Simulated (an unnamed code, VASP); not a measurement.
## SiO2: VASP beside the unnamed code

```xyz
12
Lattice="4.8881 0.0000 0.0000 -0.0548 4.7280 0.0000 0.0000 0.0000 18.7727" Properties=species:S:1:pos:R:3 pbc="T T T"
Si    1.6761    1.7224    2.4905
Si    0.7717    4.1589    3.8170
Si    3.3067    3.3135    5.4051
Si    4.2542    0.6550    0.8240
O     1.1709    1.0089    3.7147
O     1.5829    3.4912    5.4506
O     3.7214    3.9643    0.8003
O     3.1207    1.3408    2.1067
O     3.6810    1.9100    5.7674
O     4.1226    3.6912    4.2089
O     1.3080    3.2172    2.4498
O     0.8638    1.1206    0.7628
```

Alike in both runs: task single point; functional LDA; k mesh 5 × 5 × 1; occupations fermi-dirac, width 0.02 eV; no spin polarisation.

|  | VASP | unnamed code |
| --- | --- | --- |
| version | VASP 6.6.1 | unnamed code |
| potentials or method | VASP PAW LDA potentials, release 64 (Si, O), cutoff 520 eV | PAW, plane waves, scalar-relativistic |
| valence electrons in the cell | 64 | 64 |

The unnamed code gave:

```
rms of the force components (eV/Å) : 3.017
```

Estimate VASP's values.

rms of the force components (eV/Å): 3.047.

LDA's correlation is that of Perdew and Zunger in VASP and of Perdew and Wang (1992) in the unnamed code. Atom by atom the forces differ by 0.086 eV/Å (rms over components).

Cost of the runs:

|  | VASP | unnamed code |
| --- | --- | --- |
| wall time | not given | 11 s |
| run on | 1 core | 2 threads |
| processor | virtual AMD Turin | Arm Neoverse V2 |
| launch command | `mpirun -np 1 vasp_std > vasp.out` | `dft run input.yaml --threads 2 --pin off --max-ram 5120MiB --backend cpu --events-out ev --progress --plain --runs-dir out` |

Each run was timed once on a host shared with other jobs, which can slow it. A time includes anything else that the run computed. The unnamed code was a development build. These times show the scale of the cost.
